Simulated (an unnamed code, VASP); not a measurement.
## Al: VASP beside the unnamed code

INCAR

```
SYSTEM = Al
PREC = Accurate
ENCUT = 520
EDIFF = 1E-6
ISMEAR = 0
SIGMA = 0.15
LREAL = .False.
LASPH = .True.
NELM = 100
ALGO = Normal
ISIF = 2
LWAVE = .False.
LCHARG = .False.
GGA = PS
NBANDS = 8
```

The input KPOINTS:

```
regular mesh
0
Gamma
  20 20 20
  0 0 0
```

POSCAR

```
Al
1.0
   -1.5912186900      1.5951967367      1.5951967367
    1.5912186900     -1.5872406433      1.5872406433
    1.5912186900      1.5872406433     -1.5872406433
Al
1
Direct
    0.0000000000      0.0000000000      0.0000000000
```

Input for the unnamed code:

```yaml
crystal:
  lattice:
    - [-1.59121869, 1.5951967367, 1.5951967367]
    - [1.59121869, -1.5872406433, 1.5872406433]
    - [1.59121869, 1.5872406433, -1.5872406433]
  atoms:
    - { symbol: Al, position: [0.0, 0.0, 0.0] }
basis:
  ecutwfc: 420
kpoints:
  mp_grid: { grid: [20, 20, 20] }
hamiltonian:
  xc: pbesol
scf:
  occupations: { method: gaussian, width: 0.15 }
output:
  forces: true
  stress: true
  eigenvalues: true
```

Change from the starting cell: strain +0.0050 x Voigt [0, 0, 0, 1, 0, 0], atoms carried along.

Alike in both runs: task single point; functional PBEsol; k mesh 20 × 20 × 20; occupations gaussian, width 0.15 eV; no spin polarisation.

|  | VASP | unnamed code |
| --- | --- | --- |
| version | VASP 6.6.1 | unnamed code |
| potentials or method | VASP PAW PBE potentials, release 64 (Al) | scalar-relativistic, plane waves, PAW |
| plane-wave cutoff (eV) | 520 | 420 |
| valence electrons in the cell | 3 | 3 |

The unnamed code gave:

```
gap on the k mesh at the Fermi level (eV)                     : none
pressure (GPa)                                                : 2.2
traceless stress, the component that is largest in VASP (GPa) : -0.21
```

Task: What did VASP give for the same quantities?

Result: gap on the k mesh at the Fermi level (eV): none; pressure (GPa): 2.3; traceless stress, the component that is largest in VASP (GPa): -0.21.

VASP's potentials were made for PBE, not for PBEsol. A gap of «none» marks a metal or a gap that the smearing closes.

Run times:

|  | VASP | unnamed code |
| --- | --- | --- |
| wall time | not given | 4.3 s |
| run on | 1 core | 1 thread |
| processor | Intel Xeon Platinum 8259CL (Skylake/Cascade Lake) | Intel Xeon Platinum 8488C (Sapphire Rapids) |
| launch command | `mpirun -np 1 vasp_std > vasp.out` | `dft run input.yaml --threads 1 --pin off --max-ram 2560MiB --backend cpu --events-out ev --progress --plain --runs-dir out` |

Each time is that of a single run on a shared host, so it is rough. A time includes anything else that the run computed. The unnamed code was a development build.
